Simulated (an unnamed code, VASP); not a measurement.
Sr: VASP beside the unnamed code

```
Sr
1.0
     4.29891    0.00000    0.00000
    -2.14946    3.72297    0.00000
     0.00000    0.00000    7.02155
Sr
2
Direct
  0.33333 0.66667 0.75000
  0.66667 0.33333 0.25000
```

Alike in both runs: task relaxation of cell and atoms; functional PBE; k mesh 12 × 12 × 6; occupations gaussian, width 0.05 eV; no spin polarisation.

|  | VASP | unnamed code |
| --- | --- | --- |
| version | VASP 6.6.1 | unnamed code |
| potentials or method | VASP PAW PBE potentials, release 64 (Sr_sv) | scalar-relativistic, plane waves, PAW |
| plane-wave cutoff (eV) | 600 | 420 |
| valence electrons in the cell | 20 | 20 |

```tsv
	VASP	unnamed code	unnamed code less VASP
relaxed volume (Å³/atom)	55.51	55.41	-0.099
relaxed length of the cell vector where the two differ most in proportion (Å)	7.026	7.017	-0.0085
```
